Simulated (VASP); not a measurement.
## Ba2SnC6: single point with PBE

Ba2SnC6:

```
Ba Sn C
1.0
     4.25713    0.00000    0.00000
     0.00000    4.25713    0.00000
     0.00000    0.00000    8.34194
Ba Sn C
2 1 6
Direct
  0.00000 0.50000 0.50000
  0.50000 0.00000 0.50000
  0.50000 0.50000 0.00000
  0.00000 0.50000 0.81464
  0.50000 0.00000 0.81464
  0.00000 0.50000 0.18536
  0.50000 0.00000 0.18536
  0.50000 0.50000 0.74333
  0.50000 0.50000 0.25667
```

The cell was generated, and may not be a known phase.

| Quantity | Value |
| --- | --- |
| Program | VASP 6.6.1 |
| Task | single point |
| Functional | PBE |
| Potentials or basis | VASP PAW PBE potentials, release 64 (Ba_sv, Sn_d, C_h) |
| Cutoff | 1300 eV |
| k mesh | 4 × 4 × 2 |
| Occupations | gaussian, width 0.1 eV |
| Spin | no spin polarisation |
| Dipole correction | no |
| Further INCAR settings | ALGO = Normal; EDIFF = 1e-06; NBANDS = 39 |

```json
{
  "Pressure": "2.0 GPa",
  "Largest force": "0.171 eV/Å",
  "Band gap on the k mesh": "zero (bands 29 and 30 overlap by 1.21 eV)"
}
```

Forces in eV/Å, atoms in the order of the input:
```
Ba   0.000  0.000  0.000
Ba   0.000  0.000  0.000
Sn   0.000  0.000  0.000
C    0.000  0.000  0.171
C    0.000  0.000  0.171
C    0.000  0.000 -0.171
C    0.000  0.000 -0.171
C    0.000  0.000  0.113
C    0.000  0.000 -0.113
```

Stress tensor (GPa, compression positive):
```
1.73 0.00 0.00
0.00 1.73 0.00
0.00 0.00 2.49
```

Levels at points of the mesh, in eV from the Fermi level:
| k point | band 27 | band 28 | band 29 | band 30 | band 31 | band 32 |
| --- | --- | --- | --- | --- | --- | --- |
| (0.00, 0.00, 0.00) | -1.17 | -1.01 | -0.44 | 0.65 | 0.65 | 0.72 |
| (0.50, 0.00, 0.00) | -0.63 | -0.38 | -0.32 | 0.32 | 0.94 | 0.95 |
| (0.50, 0.50, 0.00) | 0.10 | 0.63 | 0.63 | 0.92 | 0.95 | 1.22 |
| (0.00, 0.00, 0.50) | -0.75 | -0.44 | -0.32 | -0.05 | 0.12 | 0.47 |
| (0.50, 0.00, 0.50) | -0.67 | -0.65 | -0.14 | -0.09 | 0.02 | 1.10 |
| (0.50, 0.50, 0.50) | -0.99 | 0.73 | 0.75 | 0.78 | 0.78 | 0.84 |

It took 3.6 min on 1 thread of Intel(R) Xeon(R) 6975P-C (Granite Rapids), with other jobs on the host, peak memory 0.68 GiB.

Caveat: the k points lie up to 0.38 Å⁻¹ apart, too coarse for converged energies and pressures of a metal; spin-orbit coupling is left out, which moves the levels of the heavy elements.
